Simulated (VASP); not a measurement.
# Se (P3_121) in VASP: further runs

Aim: see how the results for Se move with the level of theory and the settings. Levels: LDA, PBE. Tasks: elastic constants.

All numbers are computed with VASP 6.6.1; they aren't measurements. Logs are shortened: lines on timing, memory, paths and dates and some standing lists are left out, and cuts for length are marked.

### 1 The cell of the first run

It takes space group P3_121 (No. 152, trigonal). The conventional cell has a = 4.366 Å, b = 4.366 Å, c = 4.954 Å, α = 90.00°, β = 90.00°, γ = 120.00°. Se (site symmetry 2) has 2 Se at 2.37 Å within 3.1 Å.

### 2 Elastic constants, LDA

Input file INCAR:

```
SYSTEM = Se
  PREC = Accurate
  ENCUT = 600
  EDIFF = 1E-8
  ISMEAR = 0
  SIGMA = 0.01
  LREAL = .False.
  LASPH = .True.
  NELM = 100
  ALGO = Normal
  ISIF = 3
  LWAVE = .False.
  LCHARG = .False.
  IBRION = 6
  NFREE = 2
  POTIM = 0.015
  NSW = 1
```

Input file KPOINTS:

```
regular mesh
0
Gamma
  5 5 5
  0 0 0
```

Input file POSCAR:

```
Se
1.0
    4.3662000000      0.0000000000      0.0000000000
   -2.1831000000      3.7812401180      0.0000000000
    0.0000000000      0.0000000000      4.9536000000
Se
3
Direct
    0.7746000000      0.7746000000      0.0000000000
    0.0000000000      0.2254000000      0.6666666667
    0.2254000000      0.0000000000      0.3333333333
```

Potentials or basis: VASP PAW LDA potentials, release 64 (Se).

Started as:

```
$ cat potpaw_LDA.64/Se/POTCAR > POTCAR
$ mpirun -np 1 vasp_std > vasp.out
```

OUTCAR:

```text
SYSTEM = Se
   PREC = Accurate
   ENCUT = 600
   EDIFF = 1E-8
   ISMEAR = 0
   LREAL = .False.
   LASPH = .True.
   NELM = 100
   ISIF = 3
   IBRION = 6
   NFREE = 2
   POTIM = 0.015
   NSW = 1

 ion  position               nearest neighbor table
   1  0.775  0.775  0.000-   2 2.37   3 2.37
   2  0.000  0.225  0.667-   1 2.37   3 2.37
   3  0.225  0.000  0.333-   1 2.37   2 2.37

  LATTYP: Found a hexagonal cell.
 ALAT       =     4.3662000000
 C/A-ratio  =     1.1345334616

  Lattice vectors:

 A1 = (   4.3662000000,   0.0000000000,   0.0000000000)
 A2 = (  -2.1831000000,   3.7812401180,   0.0000000000)
 A3 = (   0.0000000000,   0.0000000000,   4.9536000000)

Analysis of symmetry for initial positions (statically):
=====================================================================
 Subroutine PRICEL returns:
 Original cell was already a primitive cell.

 Routine SETGRP: Setting up the symmetry group for a
 hexagonal supercell.

 Subroutine GETGRP returns: Found  6 space group operations
 (whereof  2 operations were pure point group operations)
 out of a pool of 24 trial point group operations.

The static configuration has the point symmetry C_2 .
 The point group associated with its full space group is D_3 .

Analysis of symmetry for dynamics (positions and initial velocities):
=====================================================================
 Subroutine PRICEL returns:
 Original cell was already a primitive cell.

 Routine SETGRP: Setting up the symmetry group for a
 hexagonal supercell.

 Subroutine GETGRP returns: Found  6 space group operations
 (whereof  2 operations were pure point group operations)
 out of a pool of 24 trial point group operations.

The dynamic configuration has the point symmetry C_2 .
 The point group associated with its full space group is D_3 .

 Subroutine INISYM returns: Found  6 space group operations
 (whereof  2 operations are pure point group operations),
 and found     1 'primitive' translations

----------------------------------------------------------------------------------------

                                     Primitive cell

  volume of cell :      81.7822

  direct lattice vectors                    reciprocal lattice vectors
     4.366200000  0.000000000  0.000000000     0.229032110  0.132231751  0.000000000
    -2.183100000  3.781240118  0.000000000     0.000000000  0.264463501  0.000000000
     0.000000000  0.000000000  4.953600000     0.000000000  0.000000000  0.201873385

  length of vectors
     4.366200000  4.366200000  4.953600000     0.264463501  0.264463501  0.201873385

  position of ions in fractional coordinates (direct lattice)
     0.774600000  0.774600000  0.000000000
     0.000000000  0.225400000  0.666666667
     0.225400000  0.000000000  0.333333333

  ion indices of the primitive-cell ions
   primitive index   ion index
                 1           1
                 2           2
                 3           3

----------------------------------------------------------------------------------------

 KPOINTS: regular mesh

Automatic generation of k-mesh.
 Grid dimensions read from file:
 generate k-points for:    5    5    5

 Generating k-lattice:

  Cartesian coordinates                     Fractional coordinates (reciprocal lattice)
[... 107 lines left out ...]

  FORCE on cell =-STRESS in cart. coord.  units (eV):
  Direction    XX          YY          ZZ          XY          YZ          ZX
  --------------------------------------------------------------------------------------
  -------------------------------------------------------------------------------------
  Total       -0.7912627     -0.7912627     -0.0530851     -0.0000000     -0.0000000      0.0000000
  in kB      -15.5014549    -15.5014549     -1.0399784     -0.0000000     -0.0000000      0.0000000
  external PRESSURE =     -10.6809627 kB  Pullay stress =       0.0000000 kB
[... 92 lines left out ...]
  FREE ENERGIE OF THE ION-ELECTRON SYSTEM (eV)
  ---------------------------------------------------
  free  energy   TOTEN  =       -12.3335275500 eV

  energy  without entropy=      -12.3335275500  energy(sigma->0) =      -12.33352755

[... ionic steps 4 to 14 ...]

--------------------------------------- Ionic step       15  -------------------------------------------

 number of electron      18.0000000 magnetization

------------------------ aborting loop because EDIFF is reached ----------------------------------------
[... 69 lines left out ...]
--------------------------------------- Ionic step       17  -------------------------------------------

 number of electron      17.9999999 magnetization

 Free energy of the ion-electron system (eV)
  ---------------------------------------------------
  ext. energy  EPLUGINS =         0.00000000
  ---------------------------------------------------
  free energy    TOTEN  =       -12.32386382 eV

  energy without entropy =      -12.32386382  energy(sigma->0) =      -12.32386382

 E-fermi :   2.7223     XC(G=0):  -9.1839

 val. band max:        2.6202641764   @ k =  -0.4000   0.0000   0.4000
 cond. band min:       3.7352435609   @ k =   0.0000   0.0000   0.4000
 fundamental gap:      1.1149793844
 Fermi energy:         2.7223017306

 k-point     1 :       0.0000    0.0000    0.0000
  band No.  band energies     occupation
      1     -13.2171      2.00000
      2      -9.1243      2.00000
      3      -9.0691      2.00000
      4      -1.2027      2.00000
      5      -1.1904      2.00000
      6      -1.1205      2.00000
      7       0.6007      2.00000
      8       0.6219      2.00000
      9       2.2629      2.00000
     10       4.4288      0.00000
     11       4.4844      0.00000
     12       4.7532      0.00000
     13       8.5470      0.00000
[... 354 lines left out ...]
  band No.  band energies     occupation
      1     -12.8463      2.00000
      2      -9.3849      2.00000
      3      -9.1551      2.00000
      4      -2.3474      2.00000
      5      -2.1365      2.00000
      6      -0.7155      2.00000
      7       0.3019      2.00000
      8       0.7790      2.00000
      9       1.4453      2.00000
     10       4.7834      0.00000
     11       5.1644      0.00000
     12       5.7271      0.00000
     13       8.2247      0.00000

 [... further k-points ...]
[... 5 lines left out ...]
  --------------------------------------------------------------------------------------
  -------------------------------------------------------------------------------------
  Total       -0.8474977     -0.7297230     -0.0500094     -0.0326937     -0.1482460     -0.0838025
  in kB      -16.6031416    -14.2958443     -0.9797227     -0.6404952     -2.9042557     -1.6417573
  external PRESSURE =     -10.6262362 kB  Pullay stress =       0.0000000 kB
[... 18 lines left out ...]
  FREE ENERGIE OF THE ION-ELECTRON SYSTEM (eV)
  ---------------------------------------------------
  free  energy   TOTEN  =       -12.3238638155 eV

  energy  without entropy=      -12.3238638155  energy(sigma->0) =      -12.32386382

 INTERNAL STRAIN TENSORS FROM STRAINED CELLS
 ============================================

 INTERNAL STRAIN TENSOR FOR ION    1 for displacements in x,y,z  (eV/Angst):
          X           Y           Z          XY          YZ          ZX
  --------------------------------------------------------------------------------
  x     6.62134     3.08105     5.80239     3.17969     2.20121     3.80975
  y     5.33830    11.47133    10.05003     1.70450    -3.81649     2.20186
  z     3.89242    -3.89705     0.00000     2.24495     9.83545     5.80977

 INTERNAL STRAIN TENSORS FROM DISPLACED ATOMS
 ============================================

 INTERNAL STRAIN TENSOR FOR ION    1 for displacements in x,y,z  (eV/Angst):
          X           Y           Z          XY          YZ          ZX
  --------------------------------------------------------------------------------
  x     6.49968     3.09293     5.79433     2.95223     2.19942     3.80908
  y     5.35522    11.25968    10.03608     1.70557    -3.80908     2.19893
  z     3.88897    -3.88897     0.00000     2.24530     9.83273     5.67693

 INTERNAL STRAIN TENSOR FOR ION    3 for displacements in x,y,z  (eV/Angst):
          X           Y           Z          XY          YZ          ZX
  --------------------------------------------------------------------------------
  x   -13.00266    -6.18258   -11.58867     0.00000    -4.39811     0.00000
  y    -0.00000    -0.00000    -0.00000    -3.40785     0.00000    -4.39859
  z     0.00000     0.00000     0.00000    -4.49059    -0.00000   -11.35386

 Eigenvectors and eigenvalues of the dynamical matrix
 ----------------------------------------------------

   1 f  =    6.965536 THz    43.765755 2PiTHz  232.345281 cm-1    28.807130 meV
             X         Y         Z           dx          dy          dz
      1.691029  2.928949  0.000000    -0.288675   -0.500000   -0.000000
     -0.492071  0.852292  3.302400    -0.288675    0.500000    0.000000
      0.984141  0.000000  1.651200     0.577350   -0.000000    0.000000
[... 43 lines left out ...]
   9 f/i=    0.001874 THz     0.011777 2PiTHz    0.062521 cm-1     0.007752 meV
             X         Y         Z           dx          dy          dz
      1.691029  2.928949  0.000000    -0.573598    0.067177    0.000040
     -0.492071  0.852292  3.302400    -0.573549    0.066756   -0.000035
      0.984141  0.000000  1.651200    -0.573209    0.067009   -0.000005

--------------------------------------------------------------------------------------------------------

 ELASTIC MODULI CONTR FROM IONIC RELAXATION (kBar)
 Direction    XX          YY          ZZ          XY          YZ          ZX
 --------------------------------------------------------------------------------
 XX        -447.8647   -242.1565   -416.8011      0.0000   -158.0403      0.0000
 YY        -242.1565   -447.8647   -416.8011      0.0000    158.0403     -0.0000
 ZZ        -416.8011   -416.8011   -503.5299      0.0000      0.0000      0.0000
 XY           0.0000      0.0000      0.0000   -102.8541      0.0000   -158.0403
 YZ        -158.0403    158.0403      0.0000     -0.0000   -321.3661      0.0000
 ZX          -0.0000     -0.0000     -0.0000   -158.0403      0.0000   -321.3661
 --------------------------------------------------------------------------------

 TOTAL ELASTIC MODULI (kBar)
 Direction    XX          YY          ZZ          XY          YZ          ZX
 --------------------------------------------------------------------------------
 XX         109.6152     36.0046    126.7699      0.0000     47.2096      0.0000
 YY          36.0046    109.6152    126.7699      0.0000    -47.2096     -0.0000
 ZZ         126.7699    126.7699    756.2720      0.0000      0.0000      0.0000
 XY           0.0000      0.0000      0.0000     36.8053      0.0000     47.2096
 YZ          47.2096    -47.2096      0.0000     -0.0000    158.9881      0.0000
 ZX          -0.0000     -0.0000     -0.0000     47.2096      0.0000    158.9881
 --------------------------------------------------------------------------------
```

Run time: 8.9 min. Hardware: 1 thread of AMD EPYC 9R14 (Zen 4), shared host; peak memory 0.25 GiB.

What came out:

```yaml
Voigt_bulk_modulus: 16 GPa
Highest_phonon_frequency_at_Γ: 232 cm⁻¹
```

Phonon frequencies in cm⁻¹ (negative: imaginary):
| q point | frequencies |
| --- | --- |
| (0.000, 0.000, 0.000) | 0 0 0 94 131 131 230 230 232 |

Elastic tensor in Voigt notation (GPa, in the Cartesian axes of the cell as first typed):
```
 9  2 12  5  0  0
 2  9 12 -5  0  0
12 12 76  0  0  0
 5 -5  0 16  0  0
 0  0  0  0 16  5
 0  0  0  0  5  4
```

Clamped-ion elastic tensor (GPa):
```
 54  26  54  21   0   0
 26  54  54 -21   0   0
 54  54 126   0   0   0
 21 -21   0  48   0   0
  0   0   0   0  48  21
  0   0   0   0  21  14
```

On the elastic constants: the pressures along x, y and z are −1.6, −1.6 and −0.10 GPa, from OUTCAR's first "in kB" line. By the convention of its IBRION = 6 tables, VASP leaves the pressure out of the nine constants of the upper-left block (C11, C12, …, C33). The slopes of stress against strain, which give the moduli and decide stability, include it. So each of those nine had the mean of the pressures along its two axes added, and the others, such as C44, are unchanged. For a stress that isn't hydrostatic this is approximate, and the constants may still be off by about 1.4 GPa. That makes C11 9 GPa in place of 11, and the Voigt bulk modulus 16 GPa in place of 17. The table in the OUTCAR excerpt is as VASP printed it.

Caveat: the cell is under stress, which shifts elastic constants.

### 3 Elastic constants, PBE

Input file INCAR:

```
SYSTEM = Se
PREC = Accurate ; ENCUT = 500
EDIFF = 1E-8 ; ISMEAR = 0
SIGMA = 0.01 ; LREAL = .False.
LASPH = .True. ; NELM = 120
ALGO = Normal ; ISIF = 3
LWAVE = .False. ; LCHARG = .False.
GGA = PE ; NBANDS = 16
IBRION = 6 ; NFREE = 2
POTIM = 0.015 ; NSW = 1
GGA_COMPAT = .False.
```

Input file KPOINTS:

```
Automatic mesh
0
Gamma
  5 5 4
  0 0 0
```

POSCAR is that of step 2.

Potentials or basis: VASP PAW PBE potentials, release 64 (Se).

Started as:

```
$ cat potpaw_PBE.64/Se/POTCAR > POTCAR
$ mpirun -np 1 vasp_std > vasp.out
```

It took 3.8 min on 1 thread of Intel Xeon 6975P-C (Granite Rapids), shared host; peak memory 0.26 GiB.

Results (log left out):

| Quantity | Value |
| --- | --- |
| Voigt bulk modulus | 24 GPa |
| Highest phonon frequency at Γ | 240 cm⁻¹ |

Phonon frequencies in cm⁻¹ (negative: imaginary):
```tsv
q point	frequencies
(0.000, 0.000, 0.000)	0 0 0 93 134 134 239 239 240
```

Elastic tensor in Voigt notation (GPa, in the Cartesian axes of the cell as first typed):
```
20  9 20  7  0  0
 9 20 20 -7  0  0
20 20 79  0  0  0
 7 -7  0 17  0  0
 0  0  0  0 17  7
 0  0  0  0  7  5
```

Clamped-ion elastic tensor (GPa):
```
 61  32  61  23   0   0
 32  61  61 -23   0   0
 61  61 133   0   0   0
 23 -23   0  51   0   0
  0   0   0   0  51  23
  0   0   0   0  23  15
```

On the elastic constants: here the pressures along x, y and z are 2.3, 2.3 and 4.1 GPa, so each of the nine constants of the upper-left block (C11, C12, …, C33) had the mean of the pressures along its two axes added. For a stress that isn't hydrostatic this is approximate, and the constants may still be off by about 1.8 GPa. That makes C11 20 GPa in place of 18, and the Voigt bulk modulus 24 GPa in place of 21.

Caveat: the cell is under stress, which shifts elastic constants.
